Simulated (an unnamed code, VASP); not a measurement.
## Zr2Zn2N: VASP beside the unnamed code

File INCAR:

```
SYSTEM = Zr2Zn2N
PREC     = Accurate       ! precision mode
ENCUT    = 600            ! plane-wave cutoff, eV
EDIFF    = 1E-6           ! SCF threshold, eV
ISMEAR   = 0              ! smearing method
SIGMA    = 0.1            ! smearing width, eV
LREAL    = .False.        ! projectors in reciprocal space
LASPH    = .True.         ! aspherical terms in the spheres
NELM     = 80             ! most SCF steps
ALGO     = Normal         ! electronic algorithm
ISIF     = 3              ! what is computed and relaxed
LWAVE    = .False.        ! write WAVECAR
LCHARG   = .False.        ! write CHGCAR
GGA      = PE             ! functional
IBRION   = 2              ! ionic algorithm
NSW      = 100            ! ionic steps
EDIFFG   = -0.01          ! ionic threshold
```

KPOINTS

```
regular mesh
0
Gamma
  12 12 4
  0 0 0
```

File POSCAR:

```
Zr2Zn2N
1.0
    3.2764921270      0.0000000000      0.0000000000
   -1.6382460635      2.8375254172      0.0000000000
    0.0000000000      0.0000000000      8.7774717817
Zr Zn N
2 2 1
Direct
    0.3333333333      0.6666666667      0.1418820556
    0.6666666667      0.3333333333      0.8581179444
    0.3333333333      0.6666666667      0.6052131295
    0.6666666667      0.3333333333      0.3947868705
    0.0000000000      0.0000000000      0.0000000000
```

Input for the unnamed code:

```yaml
crystal:
  lattice:
    - [3.276492127, 0.0, 0.0]
    - [-1.6382460635, 2.8375254172, 0.0]
    - [0.0, 0.0, 8.7774717817]
  atoms:
    - { symbol: Zr, position: [0.3333333333, 0.6666666667, 0.1418820556] }
    - { symbol: Zr, position: [0.6666666667, 0.3333333333, 0.8581179444] }
    - { symbol: Zn, position: [0.3333333333, 0.6666666667, 0.6052131295] }
    - { symbol: Zn, position: [0.6666666667, 0.3333333333, 0.3947868705] }
    - { symbol: "N", position: [0.0, 0.0, 0.0] }
basis:
  ecutwfc: 420
kpoints:
  mp_grid: { grid: [12, 12, 4] }
hamiltonian:
  xc: pbe
scf:
  occupations: { method: gaussian, width: 0.1 }
output:
  forces: true
  stress: true
  eigenvalues: true
relax:
  adjacent_minimum: "off"
  f_tol: 0.01
  max_steps: 80
  cell: { stress_tol: 0.05 }
```

Alike in both runs: task relaxation of cell and atoms; functional PBE; k mesh 12 × 12 × 4; occupations gaussian, width 0.1 eV; no spin polarisation.

|  | VASP | unnamed code |
| --- | --- | --- |
| version | VASP 6.6.1 | unnamed code |
| potentials or method | VASP PAW PBE potentials, release 64 (Zr_sv, Zn, N) | scalar-relativistic, plane waves, PAW |
| plane-wave cutoff (eV) | 600 | 420 |
| valence electrons in the cell | 53 | 53 |

```csv
,VASP,unnamed code,unnamed code less VASP
"gap on the k mesh at the Fermi level, each at its own relaxed structure (eV)",none,none,-
relaxed volume (Å³/atom),16.42,16.39,-0.029
relaxed length of the cell vector where the two differ most in proportion (Å),8.896,8.887,-0.0094
```

A gap of «none» marks a metal or a gap that the smearing closes.

Cost of the runs:

- unnamed code: 35 s of wall time on 1 thread of an Intel Xeon 6975P-C (Granite Rapids), started by `dft run input.yaml --threads 1 --pin off --max-ram 2560MiB --backend cpu --events-out ev --progress --plain --runs-dir out`.

Each run was timed once on a shared host, so it is rough. The unnamed code's time covers its whole relaxation, of 6 steps. The unnamed code was a development build.
